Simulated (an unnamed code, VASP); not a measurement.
Two plane-wave programs on Nb3Pb

```
CELL_PARAMETERS angstrom
5.35263 0.00000 0.00000
0.00000 5.35263 0.00000
0.00000 0.00000 5.35263
ATOMIC_POSITIONS crystal
Nb 0.25000 0.00000 0.50000
Nb 0.50000 0.75000 0.00000
Nb 0.75000 0.00000 0.50000
Nb 0.50000 0.25000 0.00000
Nb 0.00000 0.50000 0.75000
Nb 0.00000 0.50000 0.25000
Pb 0.00000 0.00000 0.00000
Pb 0.50000 0.50000 0.50000
```

Alike in both runs: functional r2SCAN; k mesh 6 × 6 × 6; occupations fermi-dirac, width 0.1 eV; no spin polarisation.

The unnamed code relaxed the structure, and its values are those at the end. VASP's run is a single point on that final structure, the one shown.

|  | VASP | unnamed code |
| --- | --- | --- |
| version | VASP 6.6.1 | unnamed code |
| potentials or method | VASP PAW PBE potentials, release 64 (Nb_sv, Pb_d) | PAW plane waves |
| plane-wave cutoff (eV) | 520 | 500 |
| valence electrons in the cell | 106 | 106 |

```csv
,VASP,unnamed code,unnamed code less VASP
gap on the k mesh at the Fermi level (eV),none,none,-
pressure (GPa),-0.1,0.0,+0.10
```

VASP's potentials were made for PBE, not for r2SCAN. A gap of «none» marks a metal or a gap that the smearing closes.

Neither program's run includes spin-orbit coupling.

Run times:

|  | unnamed code | VASP |
| --- | --- | --- |
| wall time | 23 s | not given |
| run on | 2 threads | 1 core |
| processor | AMD EPYC 9R45 (Zen 5) | AMD EPYC 9R45 (Zen 5) |
| launch command | `dft run input.yaml --threads 2 --pin off --max-ram 5632MiB --backend cpu --events-out ev --progress --plain --runs-dir out` | `mpirun -np 1 vasp_std > vasp.out` |

Each run was timed once on a shared host, so it is rough. The unnamed code's time covers its whole relaxation, of 5 steps. The unnamed code was a development build.
